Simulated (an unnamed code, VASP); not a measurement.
**HfSi2B2: VASP beside the unnamed code**

```
CELL_PARAMETERS angstrom
4.32221 0.00000 0.00000
-2.16111 3.74314 0.00000
0.00000 0.00000 4.65112
ATOMIC_POSITIONS crystal
Hf 0.00000 0.00000 0.00000
Si 0.66667 0.33333 0.00000
Si 0.66667 0.33333 0.50000
B 0.33333 0.66667 0.32123
B 0.33333 0.66667 0.67877
```

Alike in both runs: task relaxation of cell and atoms; functional PBE; k mesh 12 × 12 × 8; occupations gaussian, width 0.1 eV; no spin polarisation.

|  | VASP | unnamed code |
| --- | --- | --- |
| version | VASP 6.6.1 | unnamed code |
| potentials or method | VASP PAW PBE potentials, release 64 (Hf_pv, Si, B) | scalar-relativistic, plane waves, PAW |
| plane-wave cutoff (eV) | 600 | 420 |
| valence electrons in the cell | 24 | 40 |

The unnamed code gave:

```
gap on the k mesh at the Fermi level, each at its own relaxed structure (eV)  : none
relaxed volume (Å³/atom)                                                      : 15.04
relaxed length of the cell vector where the two differ most in proportion (Å) : 4.701
```

**Question.** Which values does VASP return?

**Answer.** gap on the k mesh at the Fermi level, each at its own relaxed structure (eV): none; relaxed volume (Å³/atom): 15.01; relaxed length of the cell vector where the two differ most in proportion (Å): 4.693.

A gap of «none» marks a metal or a gap that the smearing closes. VASP's potentials hold 24 valence electrons a cell and the unnamed code's 40, so a difference there can come from the potentials and not from the codes.

Spin-orbit coupling is off throughout.

Run times:

- unnamed code: 78 s of wall time on 1 thread of an Intel Xeon Platinum 8488C (Sapphire Rapids), started by `dft run input.yaml --threads 1 --pin off --max-ram 2560MiB --backend cpu --events-out ev --progress --plain --runs-dir out`.

Each run was timed once on a shared host, so it is rough. The unnamed code's time covers its whole relaxation, of 5 steps. The unnamed code was a development build. These times show the scale of the cost.
